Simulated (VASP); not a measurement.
# TaN (P-62m) in VASP: single point with LDA

Aim: the single point of TaN with LDA.

All numbers are computed with VASP 6.6.1; they aren't measurements. Logs are shortened: lines on timing, memory, paths and dates and some standing lists are left out, and cuts for length are marked.

## (1) The cell of the first run

It takes space group P-62m (No. 189, hexagonal). Conventional cell: a = 5.149 Å, b = 5.149 Å, c = 2.876 Å, α = 90.00°, β = 90.00°, γ = 120.00°. Ta (site symmetry -62m) has 3 N at 2.03 Å within 2.7 Å. Ta (site symmetry -6) has 6 N at 2.14 Å and 5 Ta at 2.88 to 2.97 Å within 3.0 Å. N (site symmetry m2m) has 5 Ta at 2.03 to 2.14 Å and 6 N at 2.74 to 2.88 Å within 2.9 Å.

## (2) Single point, LDA

File INCAR:

```
PREC = Accurate ; ENCUT = 1330
EDIFF = 1E-6 ; ISMEAR = -1
SIGMA = 0.15 ; LREAL = F
LASPH = T ; NELM = 120
ALGO = Normal ; ISIF = 2
LWAVE = F ; LCHARG = T
LELF = T ; LVHAR = T
NBANDS = 36 ; GGA_COMPAT = F
```

File KPOINTS:

```
Automatic mesh
0
Gamma
  9 9 12
```

File POSCAR:

```
TaN
1.0
    5.1489484862      0.0000000000      0.0000000000
   -2.5744742431      4.4591201919      0.0000000000
    0.0000000000      0.0000000000      2.8755105012
Ta N
3 3
Direct
    0.0000000000      0.0000000000      0.0000000000
    0.3333333333      0.6666666667      0.5000000000
    0.6666666667      0.3333333333      0.5000000000
    0.3934019272      0.0000000000      0.0000000000
    0.6065980728      0.6065980728      0.0000000000
    0.0000000000      0.3934019272      0.0000000000
```

Potentials or basis: VASP PAW LDA potentials, release 64 (Ta_sv_GW, N_h).

Run with:

```sh
$ cat potpaw_LDA.64/Ta_sv_GW/POTCAR potpaw_LDA.64/N_h/POTCAR > POTCAR
$ mpirun -np 1 vasp_std > vasp.out
```

OUTCAR:

```text
PREC = Accurate
   ENCUT = 1330
   EDIFF = 1E-6
   ISMEAR = -1
   LREAL = F
   LASPH = T
   NELM = 120
   ISIF = 2

 ion  position               nearest neighbor table
   1  0.000  0.000  0.000-   4 2.03   5 2.03   6 2.03   3 3.30   2 3.30   2 3.30   3 3.30   3 3.30
                             3 3.30   2 3.30   2 3.30   3 3.30   3 3.30   2 3.30   2 3.30
   2  0.333  0.667  0.500-   4 2.14   4 2.14   6 2.14   6 2.14   5 2.14   5 2.14   3 2.97   3 2.97
                             3 2.97   1 3.30   1 3.30   1 3.30   1 3.30   1 3.30   1 3.30
   3  0.667  0.333  0.500-   6 2.14   6 2.14   4 2.14   4 2.14   5 2.14   5 2.14   2 2.97   2 2.97
                             2 2.97   1 3.30   1 3.30   1 3.30   1 3.30   1 3.30   1 3.30
   4  0.393  0.000  0.000-   1 2.03   2 2.14   2 2.14   3 2.14   3 2.14
   5  0.607  0.607  0.000-   1 2.03   2 2.14   2 2.14   3 2.14   3 2.14
   6  0.000  0.393  0.000-   1 2.03   3 2.14   3 2.14   2 2.14   2 2.14

  LATTYP: Found a hexagonal cell.
 ALAT       =     5.1489484862
 C/A-ratio  =     0.5584655797

  Lattice vectors:

 A1 = (   5.1489484862,   0.0000000000,   0.0000000000)
 A2 = (  -2.5744742431,   4.4591201919,   0.0000000000)
 A3 = (   0.0000000000,   0.0000000000,   2.8755105012)

Analysis of symmetry for initial positions (statically):
=====================================================================
 Subroutine PRICEL returns:
 Original cell was already a primitive cell.

 Routine SETGRP: Setting up the symmetry group for a
 hexagonal supercell.

 Subroutine GETGRP returns: Found 12 space group operations
 (whereof 12 operations were pure point group operations)
 out of a pool of 24 trial point group operations.

The static configuration has the point symmetry D_3h.

Analysis of symmetry for dynamics (positions and initial velocities):
=====================================================================
 Subroutine PRICEL returns:
 Original cell was already a primitive cell.

 Routine SETGRP: Setting up the symmetry group for a
 hexagonal supercell.

 Subroutine GETGRP returns: Found 12 space group operations
 (whereof 12 operations were pure point group operations)
 out of a pool of 24 trial point group operations.

The dynamic configuration has the point symmetry D_3h.

 Subroutine INISYM returns: Found 12 space group operations
 (whereof 12 operations are pure point group operations),
 and found     1 'primitive' translations

----------------------------------------------------------------------------------------

                                     Primitive cell

  volume of cell :      66.0211

  direct lattice vectors                    reciprocal lattice vectors
     5.148948486  0.000000000  0.000000000     0.194214411  0.112129743  0.000000000
[... 95 lines left out ...]
   LREAL  =      F    real-space projection
[... 7 lines left out ...]
   TEBEG  =    0.0;   TEEND  =   0.0 temperature during run
   PSTRESS=    0.0 pullay stress
   NELECT =      54.0000    total number of electrons
   NUPDOWN=      -1.0000    fix difference up-down
   EMIN   =  10.00;   EMAX   =-10.00  energy-range for DOS
   EFERMI =   0.00;   METHOD = LEGACY
   ISMEAR =    -1;   SIGMA  =   0.15  broadening in eV -4-tet -1-fermi 0-gaus
   EFERMI_NEDOS =   21; number of points for ismear=-14 and -15
   IALGO  =     38    algorithm
   IMIX   =      4    mixing-type and parameters
     AMIX     =   0.40;   BMIX     =  1.00
     AMIX_MAG =   1.60;   BMIX_MAG =  1.00
  volume/ion in A,a.u.               =      11.00        74.26
  Fermi-wavevector in a.u.,A,eV,Ry     =   1.531012  2.893193 31.892015  2.343997
  Thomas-Fermi vector in A             =   2.638415
   LORBIT       =      0    0 simple, 1 ext, 2 COOP (PROOUT), +10 PAW based schemes
   GGA     = CA    functional components
   LHFCALC =     F    Hartree Fock is set to
   AEXX    =    0.0000 exact exchange contribution
   IVDW    =     0    specifies the selected vdW correction
   LEPSILON=     F    determine dielectric tensor
   LRPA    =     F    only Hartree local field effects (RPA)
 non-spin polarized calculation
  energy-cutoff  :     1330.00
  volume of cell :       66.02
 maximum number of plane-waves:      7355
 NGX is ok and might be reduce to    64

 number of electron      54.0000000 magnetization

 Free energy of the ion-electron system (eV)
  ---------------------------------------------------
  ext. energy  EPLUGINS =         0.00000000
  ---------------------------------------------------
  free energy    TOTEN  =       -81.71580301 eV

  energy without entropy =      -81.66548998  energy(sigma->0) =      -81.69064649

 E-fermi :  12.7942     XC(G=0): -13.8039

 val. band max:       12.7398139228   @ k =   0.2222   0.0000   0.1667
 cond. band min:      12.8294559805   @ k =   0.1111   0.1111   0.0833
 fundamental gap:      0.0896420576
 Fermi energy:        12.7941953342

 k-point     1 :       0.0000    0.0000    0.0000
  band No.  band energies     occupation
      1     -56.1636      2.00000
      2     -56.1108      2.00000
      3     -55.5396      2.00000
      4     -23.2335      2.00000
      5     -23.2335      2.00000
      6     -22.8518      2.00000
[... 925 lines left out ...]
     35      16.6875      0.00000
     36      16.6875      0.00000

 [... further k-points ...]

------------------------ aborting loop because EDIFF is reached ----------------------------------------

  FORCE on cell =-STRESS in cart. coord.  units (eV):
  Direction    XX          YY          ZZ          XY          YZ          ZX
  --------------------------------------------------------------------------------------
  -------------------------------------------------------------------------------------
  Total        0.4994864      0.4994864      0.4974215      0.0000000     -0.0000000      0.0000000
  in kB       12.1213667     12.1213667     12.0712557      0.0000000     -0.0000000      0.0000000
  external PRESSURE =      12.1046630 kB  Pullay stress =       0.0000000 kB

 VOLUME and BASIS-vectors are now :
 -----------------------------------------------------------------------------
  energy-cutoff  :     1330.00
  volume of cell :       66.02
      direct lattice vectors                 reciprocal lattice vectors
     5.148948486  0.000000000  0.000000000     0.194214411  0.112129743  0.000000000
    -2.574474243  4.459120192  0.000000000     0.000000000  0.224259485  0.000000000
     0.000000000  0.000000000  2.875510501     0.000000000  0.000000000  0.347764336

 POSITION                                       TOTAL-FORCE (eV/Angst)
 -----------------------------------------------------------------------------------
      0.00000      0.00000      0.00000         0.000000      0.000000      0.000000
     -0.00000      2.97275      1.43776         0.000000     -0.000000      0.000000
      2.57447      1.48637      1.43776         0.000000      0.000000      0.000000
      2.02561      0.00000      0.00000         0.010122     -0.000000     -0.000000
      1.56167      2.70489      0.00000        -0.005061     -0.008766      0.000000
     -1.01280      1.75423      0.00000        -0.005061      0.008766      0.000000
 -----------------------------------------------------------------------------------
    total drift:                               -0.000000     -0.000000      0.000000

  FREE ENERGIE OF THE ION-ELECTRON SYSTEM (eV)
  ---------------------------------------------------
  free  energy   TOTEN  =       -81.7158030063 eV

  energy  without entropy=      -81.6654899813  energy(sigma->0) =      -81.69064649
```

OSZICAR:

```text
N       E                     dE             d eps       ncg     rms          rms(c)
DAV:   1     0.749701103321E+03    0.74970E+03   -0.56442E+04  6048   0.324E+03
DAV:   2    -0.280817209177E+02   -0.77778E+03   -0.75440E+03  7824   0.539E+02
DAV:   3    -0.930395738577E+02   -0.64958E+02   -0.64284E+02  7856   0.153E+02
DAV:   4    -0.949564408851E+02   -0.19169E+01   -0.19121E+01  8480   0.241E+01
[... 11 lines left out ...]
DAV:  16    -0.817158264137E+02   -0.13487E-04   -0.14385E-04  8336   0.666E-02    0.203E+00
DAV:  17    -0.817158093676E+02    0.17046E-04   -0.25315E-05  7400   0.282E-02    0.115E+00
DAV:  18    -0.817158055272E+02    0.38404E-05   -0.55886E-06  6724   0.136E-02    0.871E-01
DAV:  19    -0.817158030869E+02    0.24403E-05   -0.89747E-06  6664   0.147E-02    0.156E-01
DAV:  20    -0.817158030063E+02    0.80604E-07   -0.43886E-07  3856   0.450E-03
   1 F= -.81715803E+02 E0= -.81690646E+02  d E =-.503130E-01
```

Wall time 15 min (1 thread of Intel Xeon Platinum 8559C (Emerald Rapids), shared host); peak memory 0.78 GiB.

What came out:

```
Free energy            : -81.7158 eV
Pressure               : 1.2 GPa
Largest force          : 0.010 eV/Å
Band gap on the k mesh : zero (bands 27 and 28 overlap by 3.27 eV)
```

Forces on the atoms (eV/Å):
```
Ta   0.000  0.000  0.000
Ta   0.000  0.000  0.000
Ta   0.000  0.000  0.000
N    0.010  0.000  0.000
N   -0.005 -0.009  0.000
N   -0.005  0.009  0.000
```

Caveat: spin-orbit coupling is left out, which moves the levels of the heavy elements.

The gap in the log of VASP goes by the Fermi energy; the results here count the filled bands.